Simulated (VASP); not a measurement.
Input of a VASP 6.6.1 run:

The input INCAR:

```
PREC = Accurate
ENCUT = 400
EDIFF = 1E-6
ISMEAR = 0
SIGMA = 0.02
LREAL = F
LASPH = T
NELM = 120
ALGO = Normal
ISIF = 2
LWAVE = F
LCHARG = F
LDIPOL = T
IDIPOL = 3
DIPOL = 0.5 0.5 0.500
GGA = PE
IVDW = 12
NBANDS = 16
GGA_COMPAT = F
NELMDL = -8
```

Contents of KPOINTS:

```
regular mesh
0
Gamma
  9 9 1
```

File POSCAR:

```
GaAs
1.0
    4.1610000000      0.0000000000      0.0000000000
   -2.0805000000      3.6035317051      0.0000000000
    0.0000000000      0.0000000000     28.0000000000
Ga As
1 1
Direct
    0.3333333333      0.6666666667      0.5101964286
    0.6666666667      0.3333333333      0.4898035714
```

Potentials or basis: VASP PAW PBE potentials, release 64 (Ga_d, As).

Command:

```console
$ cat potpaw_PBE.64/Ga_d/POTCAR potpaw_PBE.64/As/POTCAR > POTCAR
$ mpirun -np 1 vasp_std > vasp.out
```

Task: Predict the largest force.

Result: 0.090 eV/Å.

Task: Estimate the dispersion energy per atom.

Result: -0.123 eV.

Task: Predict the band gap on the k mesh.

Result: 0.57 eV (least direct gap 0.85 eV).

Forces on the atoms (eV/Å):
```
Ga   0.000  0.000 -0.090
As   0.000  0.000  0.090
```

Caveat: semilocal functionals underestimate gaps, and a narrow one can read as zero.

The PBE+D3(BJ) single point behind this (2 atoms in its input) took 86 s on one MPI rank of Intel Xeon 8481C. The host was shared with other jobs, which can slow a run.
